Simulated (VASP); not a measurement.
A run of VASP 6.6.1:

Contents of INCAR:

```
PREC = Accurate
ENCUT = 400
EDIFF = 1E-6
ISMEAR = 0
SIGMA = 0.05
LREAL = False
LASPH = True
NELM = 120
ALGO = Normal
ISIF = 2
LWAVE = False
LCHARG = True
LDIPOL = True
IDIPOL = 3
DIPOL = 0.5 0.5 0.396
GGA = PE
IVDW = 12
LELF = True
LVHAR = True
LVACPOTAV = True
NBANDS = 33
GGA_COMPAT = False
NELMDL = -8
```

Contents of KPOINTS:

```
Automatic mesh
0
Gamma
  9 9 1
```

Contents of POSCAR:

```
SrBrCl
1.0
    4.2396163994      0.0000000000      0.0000000000
   -2.1198081997      3.6716155041      0.0000000000
    0.0000000000      0.0000000000     24.4307857588
Sr Cl Br
2 2 2
Direct
    0.0000000000      0.0000000000      0.2599750270
    0.2222222222      0.4444444444      0.5316812852
    0.3333333333      0.6666666667      0.3260391605
    0.5555555556      1.1111111111      0.4656171517
    0.3333333333      0.6666666667      0.1841938300
    0.5555555556      1.1111111111      0.6074624822
```

Potentials or basis: VASP PAW PBE potentials, release 64 (Sr_sv, Cl, Br).

The run is started by

```sh
$ cat potpaw_PBE.64/Sr_sv/POTCAR potpaw_PBE.64/Cl/POTCAR potpaw_PBE.64/Br/POTCAR > POTCAR
$ mpirun -np 1 vasp_std > vasp.out
```

Hardware: 1 thread of Intel Xeon 8259CL, on a shared host.

Q: Estimate the wall time of this run.

A: Wall time 15 min on 1 thread of Intel Xeon 8259CL, on a shared host, peak memory 0.47 GiB. Counts: scf iterations 25, k points 25.
